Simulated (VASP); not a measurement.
# PtSe2 in VASP: further runs

Runs on PtSe2. Level: PBEsol. Tasks: single point.

Everything below comes from runs of VASP 6.6.1. Logs are shortened: lines on timing, memory, paths and dates and some standing lists are left out, and cuts for length are marked.

### Step 1. The cell of the first run

The cell holds a slab with vacuum, 12 atoms: a = 3.761 Å, b = 4.863 Å, c = 26.942 Å, α = 90.00°, β = 90.00°, γ = 90.00°.

### Step 2. Single point, PBEsol

INCAR

```
  ALGO = Normal
  DIPOL = 0.5 0.5 0.500
  EDIFF = 1E-6
  ENCUT = 520
  GGA = PS
  IDIPOL = 3
  ISIF = 2
  ISMEAR = 0
  LASPH = T
  LCHARG = F
  LDIPOL = T
  LREAL = F
  LWAVE = F
  NBANDS = 56
  NELM = 100
  PREC = Accurate
  SIGMA = 0.01
```

KPOINTS

```
k-points
0
Gamma
  9 7 1
```

POSCAR

```
PtSe2
1.0
    3.7607248976      0.0000000000      0.0000000000
    0.0000000000      4.8633103208      0.0000000000
    0.0000000000      0.0000000000     26.9419054258
Se Pt
8 4
Direct
    0.0000000000      0.2606754617      0.2783767474
    0.0000000000      0.7393245383      0.3589670210
    0.5000000000      0.2606754617      0.3992621579
    0.5000000000      0.7393245383      0.4798524316
    0.0000000000      0.2606754617      0.5201475684
    0.0000000000      0.7393245383      0.6007378421
    0.5000000000      0.2606754617      0.6410329790
    0.5000000000      0.7393245383      0.7216232526
    0.5000000000      0.0000000000      0.3186718842
    0.0000000000      0.0000000000      0.4395572947
    0.5000000000      0.0000000000      0.5604427053
    0.0000000000      0.0000000000      0.6813281158
```

Potentials or basis: VASP PAW PBE potentials, release 64 (Se, Pt).

The run is started by

```bash
$ cat potpaw_PBE.64/Se/POTCAR potpaw_PBE.64/Pt/POTCAR > POTCAR
$ mpirun -np 1 vasp_std > vasp.out
```

OUTCAR:

```text
EDIFF = 1E-6
   ENCUT = 520
   GGA = PS
   ISIF = 2
   ISMEAR = 0
   LASPH = T
   LREAL = F
   NELM = 100
   PREC = Accurate

 ion  position               nearest neighbor table
   1  0.000  0.261  0.278-   9 2.51   9 2.51
   2  0.000  0.739  0.359-   9 2.51   9 2.51  10 2.51
   3  0.500  0.261  0.399-  10 2.51  10 2.51   9 2.51
   4  0.500  0.739  0.480-  11 2.51  10 2.51  10 2.51
   5  0.000  0.261  0.520-  10 2.51  11 2.51  11 2.51
   6  0.000  0.739  0.601-  11 2.51  11 2.51  12 2.51
   7  0.500  0.261  0.641-  12 2.51  12 2.51  11 2.51
   8  0.500  0.739  0.722-  12 2.51  12 2.51
   9  0.500  0.000  0.319-   1 2.51   2 2.51   1 2.51   2 2.51   3 2.51
  10  0.000  0.000  0.440-   3 2.51   3 2.51   5 2.51   2 2.51   4 2.51   4 2.51
  11  0.500  0.000  0.560-   6 2.51   6 2.51   4 2.51   7 2.51   5 2.51   5 2.51
  12  0.000  0.000  0.681-   7 2.51   8 2.51   7 2.51   8 2.51   6 2.51

  LATTYP: Found a simple orthorhombic cell.
 ALAT       =     3.7607248976
 B/A-ratio  =     1.2931842805
 C/A-ratio  =     7.1640192142

  Lattice vectors:

 A1 = (   3.7607248976,   0.0000000000,   0.0000000000)
 A2 = (   0.0000000000,   4.8633103208,   0.0000000000)
 A3 = (   0.0000000000,   0.0000000000,  26.9419054258)

Analysis of symmetry for initial positions (statically):
=====================================================================
 Subroutine PRICEL returns:
 Original cell was already a primitive cell.

 Routine SETGRP: Setting up the symmetry group for a
 simple orthorhombic supercell.

 Subroutine GETGRP returns: Found  4 space group operations
 (whereof  2 operations were pure point group operations)
 out of a pool of  8 trial point group operations.

The static configuration has the point symmetry C_1h.
 The point group associated with its full space group is C_2h.

Analysis of symmetry for dynamics (positions and initial velocities):
=====================================================================
 Subroutine PRICEL returns:
 Original cell was already a primitive cell.

 Routine SETGRP: Setting up the symmetry group for a
 simple orthorhombic supercell.

 Subroutine GETGRP returns: Found  4 space group operations
 (whereof  2 operations were pure point group operations)
 out of a pool of  8 trial point group operations.

The dynamic configuration has the point symmetry C_1h.
 The point group associated with its full space group is C_2h.

 Subroutine INISYM returns: Found  4 space group operations
 (whereof  2 operations are pure point group operations),
 and found     1 'primitive' translations

----------------------------------------------------------------------------------------

                                     Primitive cell

  volume of cell :     492.7559

  direct lattice vectors                    reciprocal lattice vectors
     3.760724898  0.000000000  0.000000000     0.265906182  0.000000000  0.000000000
     0.000000000  4.863310321  0.000000000     0.000000000  0.205621261  0.000000000
     0.000000000  0.000000000 26.941905426     0.000000000  0.000000000  0.037116900

  length of vectors
     3.760724898  4.863310321 26.941905426     0.265906182  0.205621261  0.037116900

  position of ions in fractional coordinates (direct lattice)
     0.000000000  0.260675462  0.278376747
     0.000000000  0.739324538  0.358967021
     0.500000000  0.260675462  0.399262158
     0.500000000  0.739324538  0.479852432
     0.000000000  0.260675462  0.520147568
     0.000000000  0.739324538  0.600737842
     0.500000000  0.260675462  0.641032979
     0.500000000  0.739324538  0.721623253
     0.500000000  0.000000000  0.318671884
     0.000000000  0.000000000  0.439557295
     0.500000000  0.000000000  0.560442705
     0.000000000  0.000000000  0.681328116

  ion indices of the primitive-cell ions
   primitive index   ion index
                 1           1
                 2           2
                 3           3
                 4           4
                 5           5
                 6           6
                 7           7
                 8           8
                 9           9
                10          10
                11          11
                12          12

----------------------------------------------------------------------------------------

 KPOINTS: k-points

Automatic generation of k-mesh.
 Grid dimensions read from file:
 generate k-points for:    9    7    1

 Generating k-lattice:

  Cartesian coordinates                     Fractional coordinates (reciprocal lattice)
     0.029545131  0.000000000  0.000000000     0.111111111  0.000000000  0.000000000
     0.000000000  0.029374466  0.000000000     0.000000000  0.142857143  0.000000000
     0.000000000  0.000000000  0.037116900     0.000000000  0.000000000  1.000000000

  Length of vectors
     0.029545131  0.029374466  0.037116900

  Shift w.r.t. Gamma in fractional coordinates (k-lattice)
     0.000000000  0.000000000  0.000000000

 Subroutine IBZKPT returns following result:
 ===========================================

 Found     20 irreducible k-points:

 Following reciprocal coordinates:
            Coordinates               Weight
  0.000000  0.000000  0.000000      1.000000
  0.111111  0.000000  0.000000      2.000000
  0.222222  0.000000  0.000000      2.000000
  0.333333  0.000000  0.000000      2.000000
  0.444444  0.000000  0.000000      2.000000
  0.000000  0.142857  0.000000      2.000000
[... 12 lines left out ...]
  0.333333  0.428571  0.000000      4.000000
  0.444444  0.428571  0.000000      4.000000
   k-points           NKPTS =     20   k-points in BZ     NKDIM =     20   number of bands    NBANDS=     56
   number of dos      NEDOS =    301   number of ions     NIONS =     12
   total plane-waves  NPLWV = 201600
   dimension x,y,z NGX =    28 NGY =   36 NGZ =  200
   dimension x,y,z NGXF=    56 NGYF=   72 NGZF=  400
   ions per type =               8   4
   NGX,Y,Z   is equivalent  to a cutoff of  12.38, 12.31, 12.34 a.u.
   NGXF,Y,Z  is equivalent  to a cutoff of  24.76, 24.61, 24.68 a.u.
 SYSTEM =  unknown system
   PREC   = accura    normal or accurate (medium, high low for compatibility)
   ISTART =      0    job   : 0-new  1-cont  2-samecut
   ICHARG =      2    charge: 1-file 2-atom 10-const
   ISPIN  =      1    spin polarized calculation?
   LNONCOLLINEAR =      F non collinear calculations
   LSORBIT =      F    spin-orbit coupling
   LASPH  =      T    aspherical Exc in radial PAW
   ENCUT  =  520.0 eV  38.22 Ry    6.18 a.u.   6.99  9.04 50.09*2*pi/ulx,y,z
   NELM   =    100;   NELMIN=  2; NELMDL= -5     # of ELM steps
   EDIFF  = 0.1E-05   stopping-criterion for ELM
   LREAL  =      F    real-space projection
   EDIFFG = 0.1E-04   stopping-criterion for IOM
   NSW    =      0    number of steps for IOM
   IBRION =     -1    ionic relax: 0-MD 1-quasi-New 2-CG
   NFREE  =      0    steps in history (QN), initial steepest desc. (CG)
   ISIF   =      2    stress and relaxation
   ISYM   =      2    0-nonsym 1-usesym 2-fastsym
   POTIM  = 0.5000    time-step for ionic-motion
   TEBEG  =    0.0;   TEEND  =   0.0 temperature during run
   PSTRESS=    0.0 pullay stress
   NELECT =      88.0000    total number of electrons
   NUPDOWN=      -1.0000    fix difference up-down
   EMIN   =  10.00;   EMAX   =-10.00  energy-range for DOS
   EFERMI =   0.00;   METHOD = LEGACY
   ISMEAR =     0;   SIGMA  =   0.01  broadening in eV -4-tet -1-fermi 0-gaus
   EFERMI_NEDOS =   21; number of points for ismear=-14 and -15
   IALGO  =     38    algorithm
   IMIX   =      4    mixing-type and parameters
     AMIX     =   0.40;   BMIX     =  1.00
     AMIX_MAG =   1.60;   BMIX_MAG =  1.00
  volume/ion in A,a.u.               =      41.06       277.11
  Fermi-wavevector in a.u.,A,eV,Ry     =   0.921917  1.742170 11.564010  0.849931
  Thomas-Fermi vector in A             =   2.047386
   LORBIT       =      0    0 simple, 1 ext, 2 COOP (PROOUT), +10 PAW based schemes
   GGA     = PS    functional components
   LHFCALC =     F    Hartree Fock is set to
   AEXX    =    0.0000 exact exchange contribution
   IVDW    =     0    specifies the selected vdW correction
   LEPSILON=     F    determine dielectric tensor
   LRPA    =     F    only Hartree local field effects (RPA)
 non-spin polarized calculation
 Gauss-broadening in eV      SIGMA  =   0.01
  energy-cutoff  :      520.00
  volume of cell :      492.76
 maximum number of plane-waves:     13345
 NGX is ok and might be reduce to    28

 dipolmoment           0.000000      0.000000      0.000000 electrons x Angstroem

 number of electron      87.9999991 magnetization

 dipolmoment           0.000000      0.000000     -0.000000 electrons x Angstroem

 Free energy of the ion-electron system (eV)
  ---------------------------------------------------
  ext. energy  EPLUGINS =         0.00000000
  ---------------------------------------------------
  free energy    TOTEN  =       -61.24171799 eV

  energy without entropy =      -61.24141656  energy(sigma->0) =      -61.24156727

 E-fermi :   0.1518     XC(G=0):  -5.9228

 val. band max:        0.0842681321   @ k =   0.3333   0.0000   0.0000
 cond. band min:       0.1567733579   @ k =   0.3333   0.2857   0.0000
 fundamental gap:      0.0725052258
 Fermi energy:         0.1517685754

 k-point     1 :       0.0000    0.0000    0.0000
  band No.  band energies     occupation
      1     -15.2510      2.00000
      2     -14.7450      2.00000
      3     -14.0415      2.00000
      4     -13.2804      2.00000
      5     -12.9174      2.00000
      6     -12.5444      2.00000
[... 1169 lines left out ...]
     55       5.1634      0.00000
     56       5.3497      0.00000

------------------------ aborting loop because EDIFF is reached ----------------------------------------

 vacuum level on the upper side and lower side of the slab       (xc-potential included)        -0.154        -0.154

  FORCE on cell =-STRESS in cart. coord.  units (eV):
  Direction    XX          YY          ZZ          XY          YZ          ZX
  --------------------------------------------------------------------------------------
  -------------------------------------------------------------------------------------
  Total       -7.3488345     -4.0451069     -3.6835507      0.0000000      1.9757985      0.0000000
  in kB      -23.8944586    -13.1525128    -11.9769264      0.0000000      6.4242346      0.0000000
  external PRESSURE =     -16.3412993 kB  Pullay stress =       0.0000000 kB

 VOLUME and BASIS-vectors are now :
 -----------------------------------------------------------------------------
  energy-cutoff  :      520.00
  volume of cell :      492.76
      direct lattice vectors                 reciprocal lattice vectors
     3.760724898  0.000000000  0.000000000     0.265906182  0.000000000  0.000000000
     0.000000000  4.863310321  0.000000000     0.000000000  0.205621261  0.000000000
     0.000000000  0.000000000 26.941905426     0.000000000  0.000000000  0.037116900

 POSITION                                       TOTAL-FORCE (eV/Angst)
 -----------------------------------------------------------------------------------
      0.00000      1.26775      7.50000         0.000000     -0.759185      0.719770
      0.00000      3.59556      9.67126         0.000000     -0.065125     -0.710341
      1.88036      1.26775     10.75688         0.000000     -0.187807      0.041467
      1.88036      3.59556     12.92814         0.000000     -0.238411     -0.590731
      0.00000      1.26775     14.01377         0.000000      0.238411      0.590731
      0.00000      3.59556     16.18502         0.000000      0.187807     -0.041467
      1.88036      1.26775     17.27065         0.000000      0.065125      0.710341
      1.88036      3.59556     19.44191         0.000000      0.759185     -0.719770
      1.88036      0.00000      8.58563         0.000000      0.825987      0.130011
      0.00000      0.00000     11.84251         0.000000      0.243903     -0.130584
      1.88036      0.00000     15.09939         0.000000     -0.243903      0.130584
      0.00000      0.00000     18.35628         0.000000     -0.825987     -0.130011
 -----------------------------------------------------------------------------------
    total drift:                                0.000000     -0.000000     -0.000000

  FREE ENERGIE OF THE ION-ELECTRON SYSTEM (eV)
  ---------------------------------------------------
  free  energy   TOTEN  =       -61.2417179877 eV

  energy  without entropy=      -61.2414165605  energy(sigma->0) =      -61.24156727

 vacuum level on the upper side and lower side of the slab         5.541         5.541
```

Wall time 8.7 min (1 thread of AMD EPYC 9R45 (Zen 5), shared host); peak memory 0.69 GiB.

What came out:

| Item | Value |
| --- | --- |
| Free energy | -61.2417 eV |
| Largest force | 1.046 eV/Å |
| Band gap on the k mesh | zero (bands 44 and 45 overlap by 0.14 eV) |

Forces on the atoms (eV/Å):
```
Se   0.000 -0.759  0.720
Se   0.000 -0.065 -0.710
Se   0.000 -0.188  0.041
Se   0.000 -0.238 -0.591
Se   0.000  0.238  0.591
Se   0.000  0.188 -0.041
Se   0.000  0.065  0.710
Se   0.000  0.759 -0.720
Pt   0.000  0.826  0.130
Pt   0.000  0.244 -0.131
Pt   0.000 -0.244  0.131
Pt   0.000 -0.826 -0.130
```

Caveat: the PAW data sets were made with another functional, which shifts forces and pressure a little; spin-orbit coupling is left out, which moves the levels of the heavy elements.

### Step 3. Single point, PBEsol

INCAR

```
  PREC = Accurate
  ENCUT = 520
  EDIFF = 1E-6
  ISMEAR = 0
  SIGMA = 0.1
  LREAL = False
  LASPH = True
  NELM = 100
  ALGO = Normal
  ISIF = 2
  LWAVE = False
  LCHARG = False
  GGA = PS
  NBANDS = 56
```

KPOINTS

```
Automatic mesh
0
Gamma
  9 7 1
```

POSCAR is that of step 2.

Potentials or basis: VASP PAW PBE potentials, release 64 (Se, Pt).

The run is started by

```bash
$ cat potpaw_PBE.64/Se/POTCAR potpaw_PBE.64/Pt/POTCAR > POTCAR
$ mpirun -np 1 vasp_std > vasp.out
```

Wall time 8.7 min (1 thread of AMD EPYC 9R45 (Zen 5), shared host); peak memory 0.71 GiB.

It converged, with:

- Free energy: -61.2486 eV
- Largest force: 1.044 eV/Å
- Band gap on the k mesh: zero (bands 44 and 45 overlap by 0.14 eV)

Forces on the atoms (eV/Å):
```
Se   0.000 -0.762  0.713
Se   0.000 -0.062 -0.705
Se   0.000 -0.199  0.018
Se   0.000 -0.233 -0.585
Se   0.000  0.233  0.585
Se   0.000  0.199 -0.018
Se   0.000  0.062  0.705
Se   0.000  0.762 -0.713
Pt   0.000  0.841  0.142
Pt   0.000  0.252 -0.117
Pt   0.000 -0.252  0.117
Pt   0.000 -0.841 -0.142
```

Levels at points of the mesh, in eV from the Fermi level:
```
           k point  band 41  band 42  band 43  band 44  band 45  band 46  band 47  band 48
(0.00, 0.00, 0.00)    -0.82    -0.78    -0.40     0.09     0.42     1.11     1.34     1.62
```

Caveat: there is no dipole correction, which matters where the two faces differ; the PAW data sets were made with another functional, which shifts forces and pressure a little; spin-orbit coupling is left out, which moves the levels of the heavy elements.

### Step 4. Single point, PBEsol

INCAR

```
PREC = Accurate ; ENCUT = 520
EDIFF = 1E-7 ; ISMEAR = 0
SIGMA = 0.1 ; LREAL = False
LASPH = True ; NELM = 60
ALGO = Normal ; ISIF = 2
LWAVE = False ; LCHARG = False
LDIPOL = True ; IDIPOL = 3
DIPOL = 0.5 0.5 0.500 ; GGA = PS
NBANDS = 56
```

KPOINTS is that of step 3.

POSCAR is that of step 3.

The run is started by

```bash
$ cat potpaw_PBE.64/Se/POTCAR potpaw_PBE.64/Pt/POTCAR > POTCAR
$ mpirun -np 1 vasp_std > vasp.out
```

Wall time 11 min (1 thread of Intel Xeon 6975P-C (Granite Rapids), shared host); peak memory 0.73 GiB.

Results (log left out):

```
Free energy            : -61.2486 eV
Largest force          : 1.044 eV/Å
Band gap on the k mesh : zero (bands 44 and 45 overlap by 0.14 eV)
```

Forces in eV/Å, atoms in the order of the input:
```
Se   0.000 -0.762  0.713
Se   0.000 -0.062 -0.705
Se   0.000 -0.199  0.018
Se   0.000 -0.233 -0.585
Se   0.000  0.233  0.585
Se   0.000  0.199 -0.018
Se   0.000  0.062  0.705
Se   0.000  0.762 -0.713
Pt   0.000  0.841  0.142
Pt   0.000  0.252 -0.117
Pt   0.000 -0.252  0.117
Pt   0.000 -0.841 -0.142
```

Levels at points of the mesh, in eV from the Fermi level:
```
           k point  band 41  band 42  band 43  band 44  band 45  band 46  band 47  band 48
(0.00, 0.00, 0.00)    -0.82    -0.78    -0.40     0.09     0.42     1.11     1.34     1.62
```

Caveat: the PAW data sets were made with another functional, which shifts forces and pressure a little; spin-orbit coupling is left out, which moves the levels of the heavy elements.

### Step 5. Summary

| smearing | dipole correction | gap on the mesh (eV) | largest force (eV/Å) |
| --- | --- | --- | --- |
| gaussian 0.01 eV | yes | none | 1.05 |
| gaussian 0.1 eV | no | none | 1.04 |
| gaussian 0.1 eV | yes | none | 1.04 |

Alike in all rows: task single point; level PBEsol; potentials or basis VASP PAW PBE potentials, release 64 (Se, Pt); no spin polarisation; cell as given; k mesh 9 × 7 × 1; cutoff (eV) 520.

Caveats: the PAW data sets were made with another functional, which shifts forces and pressure a little; spin-orbit coupling is left out, which moves the levels of the heavy elements; there is no dipole correction, which matters where the two faces differ (at least some runs).

Absolute energies hang on the potentials; compare differences alone.

The gap in the log of VASP goes by the Fermi energy; the results here count the filled bands.